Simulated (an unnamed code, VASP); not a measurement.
GaNi2O5: VASP beside the unnamed code

```
Ga Ni O
1.0
     0.00000    4.08627    4.08627
     4.08627    0.00000    4.08627
     4.08627    4.08627    0.00000
Ga Ni O
1 2 5
Direct
  0.50000 0.50000 0.50000
  0.25000 0.25000 0.25000
  0.75000 0.75000 0.75000
  0.62795 0.62795 0.62795
  0.62795 0.62795 0.11614
  0.62795 0.11614 0.62795
  0.11614 0.62795 0.62795
  0.00000 0.00000 0.00000
```

Alike in both runs: functional PBE; k mesh 4 × 4 × 4; occupations gaussian, width 0.2 eV; collinear spin.

The unnamed code relaxed the structure, and its values are those at the end. VASP's run is a single point on that final structure, the one shown.

|  | VASP | unnamed code |
| --- | --- | --- |
| version | VASP 6.6.1 | unnamed code |
| potentials or method | VASP PAW PBE potentials, release 64 (Ga_d, Ni, O) | scalar-relativistic, plane waves, PAW |
| plane-wave cutoff (eV) | 600 | 420 |
| valence electrons in the cell | 63 | 79 |

VASP gave:

* gap on the k mesh at the Fermi level (eV): none
* pressure (GPa): 1.4
* rms of the force components (eV/Å): 0.313
* net moment per atom (μB): 0.64
* size of the moment on the site where the two differ most (μB): 1.92

Problem. Which values does the unnamed code return?

Solution. gap on the k mesh at the Fermi level (eV): none; pressure (GPa): 0.0; rms of the force components (eV/Å): 0.004; net moment per atom (μB): 0.41; size of the moment on the site where the two differ most (μB): 0.22.

The net moments are unlike, so the other rows may belong to different states. Site moments also hang on the region over which each program counts them. A gap of «none» marks a metal or a gap that the smearing closes. VASP's potentials hold 63 valence electrons a cell and the unnamed code's 79, so a difference there can come from the potentials and not from the codes.

Cost of the runs:

- unnamed code: 65 s of wall time on 1 thread of an Intel Xeon 6975P-C (Granite Rapids), started by `dft run input.yaml --threads 1 --pin off --max-ram 2560MiB --backend cpu --events-out ev --progress --plain --runs-dir out`.

Each run was timed once on a shared host, so it is rough. The unnamed code's time covers its whole relaxation, of 9 steps. The unnamed code was a development build. These times show the scale of the cost.
